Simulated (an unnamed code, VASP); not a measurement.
One calculation of N, two programs

```
CELL_PARAMETERS angstrom
5.81510 0.00000 0.00000
0.00000 5.81510 0.00000
0.00000 0.00000 5.81510
ATOMIC_POSITIONS crystal
N 0.04586 0.45414 0.54586
N 0.45414 0.54586 0.04586
N 0.54586 0.04586 0.45414
N 0.95414 0.95414 0.95414
N 0.93610 0.56390 0.43610
N 0.56390 0.43610 0.93610
N 0.43610 0.93610 0.56390
N 0.06390 0.06390 0.06390
```

Alike in both runs: functional revPBE; k mesh 5 × 5 × 5; occupations fermi-dirac, width 0.1 eV; no spin polarisation.

```csv
,VASP,unnamed code
version,VASP 6.6.1,unnamed code
potentials or method,"VASP PAW PBE potentials, release 64 (N)",unnamed-code PAW
plane-wave cutoff (eV),520,420
valence electrons in the cell,40,40
task,single point,band structure
```

|  | VASP | unnamed code | unnamed code less VASP |
| --- | --- | --- | --- |
| gap on the k mesh at the Fermi level (eV) | 7.51 | 7.55 | +0.042 |
| least direct gap on the mesh (eV) | 7.53 | 7.57 | +0.042 |
| pressure (GPa) | 2.5 | 0.6 | -1.85 |
| rms of the force components (eV/Å) | 0.890 | 0.112 | -0.7779 |

VASP's potentials were made for PBE, not for revPBE. Atom by atom the forces differ by 1.001 eV/Å (rms over components). One of these differences is far larger than is usual between the two programs; its cause wasn't traced.

Noted on VASP's run: the standard files for N, O and F lose accuracy on very short bonds.

How long it took:

- unnamed code: 7.2 s of wall time on 4 threads of an Intel Xeon Platinum 8488C (Sapphire Rapids), started by `dft run input.yaml --threads 4 --pin off --max-ram 11264MiB --backend cpu --events-out ev --progress --plain --runs-dir out`.

Each time is that of a single run on a shared host, so it is rough. A time includes anything else that the run computed. The unnamed code was a development build. These times show the scale of the cost.
